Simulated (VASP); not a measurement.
## Sb: electric field gradients with PBEsol

Sb:

```
CELL_PARAMETERS angstrom
2.15420 1.24373 3.75800
-2.15420 1.24373 3.75800
0.00000 -2.48746 3.75800
ATOMIC_POSITIONS crystal
Sb 0.23349 0.23349 0.23349
Sb 0.76651 0.76651 0.76651
```

```json
{"Program": "VASP 6.6.1", "Task": "electric field gradients", "Functional": "PBEsol", "Potentials or basis": "VASP PAW PBE potentials, release 64 (Sb)", "Cutoff": "400 eV", "k mesh": "9 × 9 × 9", "Occupations": "fermi-dirac, width 0.05 eV", "Spin": "no spin polarisation", "Dipole correction": "no", "Further INCAR settings": "ALGO = Normal; EDIFF = 1e-08; NBANDS = 12"}
```

The pressure is 0.2 GPa. The largest force is 0.177 eV/Å and the largest electric field gradient by atom is Sb -43.1 V/Å².

Forces in eV/Å, atoms in the order of the input:
```
Sb   0.000  0.000  0.177
Sb   0.000  0.000 -0.177
```

Stress tensor (GPa, compression positive):
```
 0.43  0.00  0.00
 0.00  0.43  0.00
 0.00  0.00 -0.13
```

Levels at points of the mesh, in eV from the Fermi level:
```csv
k point,band 1,band 2,band 3,band 4,band 5,band 6,band 7,band 8,band 9,band 10
"(0.00, 0.00, 0.00)",-12.72,-4.79,-2.04,-1.77,-1.77,2.07,2.71,2.71,5.08,5.08
```

Electric field gradients, principal values (V/Å²):
| atom | least | middle | greatest (by size) |
| --- | --- | --- | --- |
| 1 Sb | 21.549 | 21.549 | -43.098 |
| 2 Sb | 21.549 | 21.549 | -43.098 |

Run time: 81 s on 1 thread of Intel Xeon 8481C, on a shared host, peak memory 0.18 GiB.

Caveat: without QUAD_EFG the Cq values of the log hold for a quadrupole moment of 1 mb, not for the nuclei; the PAW data sets were made with another functional, which shifts forces and pressure a little; spin-orbit coupling is left out, which moves the levels of the heavy elements.
